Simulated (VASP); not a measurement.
Crystal: B2N.

```
CELL_PARAMETERS angstrom
2.55000 0.00000 0.00000
-1.27500 2.20836 0.00000
0.00000 0.00000 4.37000
ATOMIC_POSITIONS crystal
B 0.66667 0.33333 0.50000
B 0.33333 0.66667 0.00000
N 0.00000 0.00000 0.50000
```

* Program: VASP 6.6.1
* Task: relaxation of cell and atoms
* Functional: PBE
* Potentials or basis: VASP PAW PBE potentials, release 64 (B, N)
* Cutoff: 600 eV
* k mesh: 9 × 9 × 5
* Occupations: gaussian, width 0.2 eV
* Spin: no spin polarisation

At the start: pressure -2.6 GPa; volume 8.20 Å³/atom.

Q: Where does the relaxation end?

A: Over 8 steps the energy falls by 311.8 meV/atom and the volume is 10.36 Å³/atom (+26.3 %); space group P-6m2 (No. 187, to 0.1 Å) before and after.

The path:
```
step  energy change (eV)  largest force (eV/Å)  pressure (GPa)  volume (Å³)
   1              0.0000                0.0000           -2.57        24.61
   2             -0.4107                0.0000           19.44        24.01
   3             -0.4094                0.0000           25.39        23.85
   4             -0.6860                0.0000           15.97        25.98
   5             -0.9325                0.0000            2.16        30.86
   6             -0.9327                0.0000            1.84        31.00
   7             -0.9346                0.0000           -0.79        31.12
   8             -0.9353                0.0000            0.13        31.08
```

Final structure:
```yaml
crystal:
  lattice:
    - [2.44022, 0.00000, 0.00000]
    - [-1.22011, 2.11329, 0.00000]
    - [0.00000, 0.00000, 6.02615]
  atoms:
    - { symbol: B, position: [0.66667, 0.33333, 0.50000] }
    - { symbol: B, position: [0.33333, 0.66667, 0.00000] }
    - { symbol: N, position: [0.00000, 0.00000, 0.50000] }
```

Caveat: the volume moved by over 15 % at a fixed basis, so the end points are rough; this functional lacks dispersion, which binds layers or chains, so the pressure and a relaxed spacing across them are unreliable; an odd number of electrons without spin polarisation forces a metal; a magnetic or distorted state may lie lower.

Timing: the PBE cell relaxation behind this (3 atoms in its input) took 41 s of wall time on one MPI rank of Intel Xeon (Emerald Rapids). Command: `mpirun -np 1 vasp_std > vasp.out`. The host was shared, so the time is rough.
